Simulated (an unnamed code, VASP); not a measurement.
**PtSe2 in VASP and in the unnamed code**

Contents of POSCAR:

```
PtSe2
1.0
    3.7240006046      0.0000000000     -0.0372400060
   -1.8620003023      3.2250791273      0.0186200030
   -0.0506200000      0.0000000000      5.0620000000
Pt Se
1 2
Direct
    0.0000000000      0.0000000000      0.0000000000
    0.3333333333      0.6666666667      0.2500000000
    0.6666666667      0.3333333333      0.7500000000
```

INCAR.step1

```
SYSTEM = PtSe2
PREC     = Accurate       ! precision mode
ENCUT    = 520            ! plane-wave cutoff, eV
ISMEAR   = 0              ! smearing method
SIGMA    = 0.15           ! smearing width, eV
LREAL    = .FALSE.        ! projectors in reciprocal space
LASPH    = .TRUE.         ! aspherical terms in the spheres
NELM     = 60             ! most SCF steps
NBANDS   = 18             ! bands
GGA      = PE             ! functional
ALGO     = Normal         ! electronic algorithm
EDIFF    = 1E-4           ! SCF threshold, eV
LWAVE    = .TRUE.         ! write WAVECAR
LCHARG   = .FALSE.        ! write CHGCAR
```

File INCAR.step2:

```
SYSTEM = PtSe2
PREC     = Accurate       ! precision mode
ENCUT    = 520            ! plane-wave cutoff, eV
EDIFF    = 1E-6           ! SCF threshold, eV
ISMEAR   = 0              ! smearing method
SIGMA    = 0.15           ! smearing width, eV
LREAL    = .FALSE.        ! projectors in reciprocal space
LASPH    = .TRUE.         ! aspherical terms in the spheres
NELM     = 60             ! most SCF steps
ALGO     = Normal         ! electronic algorithm
ISIF     = 2              ! what is computed and relaxed
LWAVE    = .FALSE.        ! write WAVECAR
LCHARG   = .FALSE.        ! write CHGCAR
METAGGA  = R2SCAN         ! meta-GGA
LMIXTAU  = .TRUE.       
NBANDS   = 18             ! bands
ISTART   = 1
```

File KPOINTS:

```
regular mesh
0
G
  12 12 10
  0 0 0
```

Input for the unnamed code:

```yaml
crystal:
  lattice:
    - [3.7240006046, 0.0, -0.037240006]
    - [-1.8620003023, 3.2250791273, 0.018620003]
    - [-0.05062, 0.0, 5.062]
  atoms:
    - { symbol: Pt, position: [0.0, 0.0, 0.0] }
    - { symbol: Se, position: [0.3333333333, 0.6666666667, 0.25] }
    - { symbol: Se, position: [0.6666666667, 0.3333333333, 0.75] }
basis:
  ecutwfc: 500
kpoints:
  mp_grid: { grid: [12, 12, 10] }
hamiltonian:
  xc: r2scan
scf:
  occupations: { method: gaussian, width: 0.15 }
output:
  forces: true
  stress: true
  eigenvalues: true
```

Change from the starting cell: strain -0.0200 x Voigt [0, 0, 0, 0, 1, 0], atoms carried along.

Alike in both runs: task single point; functional r2SCAN; k mesh 12 × 12 × 10; occupations gaussian, width 0.15 eV; no spin polarisation.

```csv
,VASP,unnamed code
version,VASP 6.6.1,unnamed code
potentials or method,"VASP PAW PBE potentials, release 64 (Pt, Se)","scalar-relativistic, plane waves, PAW"
plane-wave cutoff (eV),520,500
valence electrons in the cell,22,50
```

VASP gave:

| Item | Value |
| --- | --- |
| gap on the k mesh at the Fermi level (eV) | none |
| pressure (GPa) | 5.1 |
| traceless stress, the component that is largest in VASP (GPa) | 1.90 |
| rms of the force components (eV/Å) | 0.210 |

Task: What did the unnamed code give for the same quantities?

Result: gap on the k mesh at the Fermi level (eV): none; pressure (GPa): 5.0; traceless stress, the component that is largest in VASP (GPa): 1.91; rms of the force components (eV/Å): 0.203.

VASP's potentials were made for PBE, not for r2SCAN. Atom by atom the forces differ by 0.008 eV/Å (rms over components). A gap of «none» marks a metal or a gap that the smearing closes. The functional is the same, so the differences come from potentials, cutoffs and numerics. VASP's potentials hold 22 valence electrons a cell and the unnamed code's 50, so a difference there can come from the potentials and not from the codes.

Spin-orbit coupling is off throughout.

Time and hardware:

- unnamed code: 111 s of wall time on 1 thread of an Intel Xeon at 2.7 GHz, started by `dft run input.yaml --threads 1 --pin off --max-ram 2560MiB --backend cpu --events-out ev --progress --plain --runs-dir out`.

Each run was timed once on a host shared with other jobs, which can slow it. A time includes anything else that the run computed. The unnamed code was a development build.
